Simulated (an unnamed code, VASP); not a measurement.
KCl: VASP beside the unnamed code

The input INCAR:

```
  PREC = Accurate
  ENCUT = 520
  EDIFF = 1E-7
  ISMEAR = 0
  SIGMA = 0.05
  LREAL = False
  LASPH = True
  NELM = 60
  ALGO = Normal
  ISIF = 2
  LWAVE = False
  LCHARG = True
  GGA = PE
  LELF = True
  LVHAR = True
  NBANDS = 24
```

Contents of KPOINTS:

```
Automatic mesh
0
Gamma
  6 6 6
```

POSCAR

```
KCl
1.0
    0.0000000000     -3.2269449210     -3.1154619723
   -3.2269449210      0.0000000000     -3.1154619723
    3.2269449210      3.2269449210     -6.2309239447
K Cl
2 2
Direct
   -0.0626836044      0.0808071280      0.0000000000
    0.5626836044      0.4191928720      0.5000000000
    0.7500000000      0.7500000000      0.7500000000
    0.2500000000      0.2500000000      0.2500000000
```

Input for the unnamed code:

```yaml
crystal:
  lattice:
    - [0.0, -3.226944921, -3.1154619723]
    - [-3.226944921, 0.0, -3.1154619723]
    - [3.226944921, 3.226944921, -6.2309239447]
  atoms:
    - { symbol: K, position: [-0.0626836044, 0.080807128, 0.0] }
    - { symbol: K, position: [0.5626836044, 0.419192872, 0.5] }
    - { symbol: Cl, position: [0.75, 0.75, 0.75] }
    - { symbol: Cl, position: [0.25, 0.25, 0.25] }
basis:
  ecutwfc: 420
kpoints:
  mp_grid: { grid: [6, 6, 6] }
hamiltonian:
  xc: pbe
  pseudopotentials: { kind: paw }
scf:
  occupations: { method: gaussian, width: 0.05 }
output:
  forces: true
  stress: true
  eigenvalues: true
```

Change from the starting cell: mode 4 frozen in at -0.331 Å, strain +e along z and -e/2 along x and y -0.0233.

Alike in both runs: task single point; functional PBE; k mesh 6 × 6 × 6; occupations gaussian, width 0.05 eV; no spin polarisation.

```csv
,VASP,unnamed code
version,VASP 6.6.1,unnamed code
potentials or method,"VASP PAW PBE potentials, release 64 (K_sv, Cl)","scalar-relativistic, plane waves, PAW"
plane-wave cutoff (eV),520,420
valence electrons in the cell,32,32
```

VASP gave:

| Property | Result |
| --- | --- |
| gap on the k mesh at the Fermi level (eV) | 5.05 |
| least direct gap on the mesh (eV) | 5.05 |
| pressure (GPa) | 0.7 |
| traceless stress, the component that is largest in VASP (GPa) | -0.32 |
| rms of the force components (eV/Å) | 0.155 |

**Question.** What did the unnamed code give for the same quantities?

**Answer.** gap on the k mesh at the Fermi level (eV): 5.05; least direct gap on the mesh (eV): 5.05; pressure (GPa): 0.7; traceless stress, the component that is largest in VASP (GPa): -0.31; rms of the force components (eV/Å): 0.152.

Atom by atom the forces differ by 0.003 eV/Å (rms over components). With one functional, cell and mesh, what is left measures potentials, basis and numerics.

How long it took:

- unnamed code: 27 s of wall time on 1 thread of an Arm Neoverse N1, started by `dft run input.yaml --threads 1 --pin off --max-ram 2048MiB --backend cpu --events-out ev --progress --plain --runs-dir out`.

Each time is that of a single run on a host shared with other jobs, which can slow it. A run may also have computed things that aren't shown. The unnamed code was a development build.
